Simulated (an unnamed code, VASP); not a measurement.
# Two plane-wave programs on InAs

The input INCAR:

```
  PREC = Accurate
  ENCUT = 500
  EDIFF = 1E-6
  ISMEAR = 1
  SIGMA = 0.1
  LREAL = F
  LASPH = T
  NELM = 200
  ALGO = Normal
  ISIF = 2
  LWAVE = F
  LCHARG = F
  MAGMOM = 0 0 0 0 0 0
  LORBIT = 11
  LSORBIT = T
  GGA_COMPAT = F
  LORBMOM = T
  GGA = CA
  NBANDS = 30
```

File KPOINTS:

```
Automatic mesh
0
Gamma
  8 8 8
```

File POSCAR:

```
InAs
1.0
    0.0000000000      3.0180000000      3.0180000000
    3.0180000000      0.0000000000      3.0180000000
    3.0180000000      3.0180000000      0.0000000000
In As
1 1
Direct
    0.0000000000      0.0000000000      0.0000000000
    0.2500000000      0.2500000000      0.2500000000
```

The input input.yaml:

```yaml
crystal:
  lattice: { a: 6.036, b: 6.036, c: 6.036, alpha: 90.0, beta: 90.0, gamma: 90.0 }
  space_group: 216
  reduce_to_primitive: true
  atoms:
    - { symbol: In, wyckoff: "4a", position: [0.0, 0.0, 0.0] }
    - { symbol: As, wyckoff: "4c", position: [0.25, 0.25, 0.25] }
hamiltonian:
  xc: lda
  pseudopotentials: { kind: paw_fr }
magnetization:
  noncollinear: true
  spin_orbit: true
kpoints:
  mp_grid: { grid: [8, 8, 8] }
scf:
  occupations: { method: methfessel_paxton, width: 0.1 }
output:
  forces: true
  stress: true
  eigenvalues: true
  bader: true
  populations: true
```

Alike in both runs: functional LDA; k mesh 8 × 8 × 8; occupations methfessel-paxton of order 1, width 0.1 eV; non-collinear spin, spin-orbit coupling.

|  | VASP | unnamed code |
| --- | --- | --- |
| version | VASP 6.6.1 | unnamed code |
| potentials or method | VASP PAW LDA potentials, release 64 (In_d, As) | unnamed-code PAW |
| plane-wave cutoff (eV) | 500 | 420 |
| valence electrons in the cell | 18 | 28 |
| task | single point | atomic charges |

|  | VASP | unnamed code | unnamed code less VASP |
| --- | --- | --- | --- |
| pressure (GPa) | -0.2 | -0.3 | -0.18 |

LDA's correlation is that of Perdew and Zunger in VASP and of Perdew and Wang (1992) in the unnamed code. VASP's potentials hold 18 valence electrons a cell and the unnamed code's 28, so a difference there can come from the potentials and not from the codes.

Run times:

- unnamed code: 34 s of wall time on 1 thread of an Arm Neoverse V1, started by `dft run input.yaml --threads 1 --pin off --max-ram 2560MiB --backend cpu --events-out ev --progress --plain --runs-dir out`.

Each time is that of a single run on a host shared with other jobs, which can slow it. A time includes anything else that the run computed. The unnamed code was a development build.
